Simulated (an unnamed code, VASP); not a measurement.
Two plane-wave programs on MgCd3Te4

```xyz
8
Lattice="6.5806 0.0000 0.0000 0.0000 6.5806 0.0000 0.0000 0.0000 6.5806" Properties=species:S:1:pos:R:3 pbc="T T T"
Mg    3.2903    3.2903    3.2903
Cd    0.0000    0.0000    3.2903
Cd    0.0000    3.2903    0.0000
Cd    3.2903    0.0000    0.0000
Te    4.9181    4.9181    4.9181
Te    4.9181    1.6626    1.6626
Te    1.6626    4.9181    1.6626
Te    1.6626    1.6626    4.9181
```

Alike in both runs: functional PBE; k mesh 4 × 4 × 4; occupations gaussian, width 0.1 eV; no spin polarisation.

The unnamed code relaxed the structure, and its values are those at the end. VASP's run is a single point on that final structure, the one shown.

```csv
,VASP,unnamed code
version,VASP 6.6.1,unnamed code
potentials or method,"VASP PAW PBE potentials, release 64 (Mg, Cd, Te)","scalar-relativistic, plane waves, PAW"
plane-wave cutoff (eV),520,420
valence electrons in the cell,62,134
```

```tsv
	VASP	unnamed code	unnamed code less VASP
gap on the k mesh at the Fermi level (eV)	1.01	1.02	+0.004
least direct gap on the mesh (eV)	1.01	1.02	+0.004
pressure (GPa)	0.2	0.2	-0.08
rms of the force components (eV/Å)	0.012	0.005	-0.0061
```

VASP's potentials hold 62 valence electrons a cell and the unnamed code's 134, so a difference there can come from the potentials and not from the codes.

Spin-orbit coupling is off throughout.

Cost of the runs:

|  | unnamed code | VASP |
| --- | --- | --- |
| wall time | 73 s | not given |
| run on | 1 thread | 1 core |
| processor | Intel Xeon Platinum 8375C (Ice Lake) | Intel Xeon Platinum 8559C (Emerald Rapids) |
| launch command | `dft run input.yaml --threads 1 --pin off --max-ram 2560MiB --backend cpu --events-out ev --progress --plain --runs-dir out` | `mpirun -np 1 vasp_std > vasp.out` |

Each time is that of a single run on a shared host, so it is rough. The unnamed code's time covers its whole relaxation, of 5 steps. The unnamed code was a development build. These times show the scale of the cost.
